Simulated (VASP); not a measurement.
The system is As.

```
CELL_PARAMETERS angstrom
1.82500 -5.50000 0.00000
1.82500 5.50000 0.00000
0.00000 0.00000 4.47000
ATOMIC_POSITIONS crystal
As 0.39000 0.61000 0.56000
As 0.89000 0.11000 0.94000
As 0.61000 0.39000 0.44000
As 0.11000 0.89000 0.06000
```

Base run:

```yaml
Program: VASP 6.6.1
Functional: LDA
Potentials_or_basis: VASP PAW LDA potentials, release 64 (As_d)
Cutoff: 510 eV
k_mesh: 8 × 8 × 6
Occupations: fermi-dirac, width 0.05 eV
Spin: no spin polarisation
```

Its results: pressure -1.6 GPa; largest force 0.164 eV/Å.

Problem. The run is repeated on the same cell with these changes: functional from LDA to PBEsol; potentials or basis from VASP PAW LDA potentials, release 64 (As_d) to VASP PAW PBE potentials, release 64 (As_d). What comes out?

Solution. Pressure -0.2 GPa; largest force 0.111 eV/Å.

Caveats: the PAW data sets were made with another functional, which shifts forces and pressure a little (at least some runs).

Wall-clock times with 4 atoms in the input: PBEsol single point, 3.3 min on one MPI rank of AMD EPYC 9R45 (Zen 5); LDA single point, 8.9 min on one MPI rank of AMD EPYC 7571. The times give a sense of scale, and aren't a controlled comparison. The hosts were shared with other jobs.
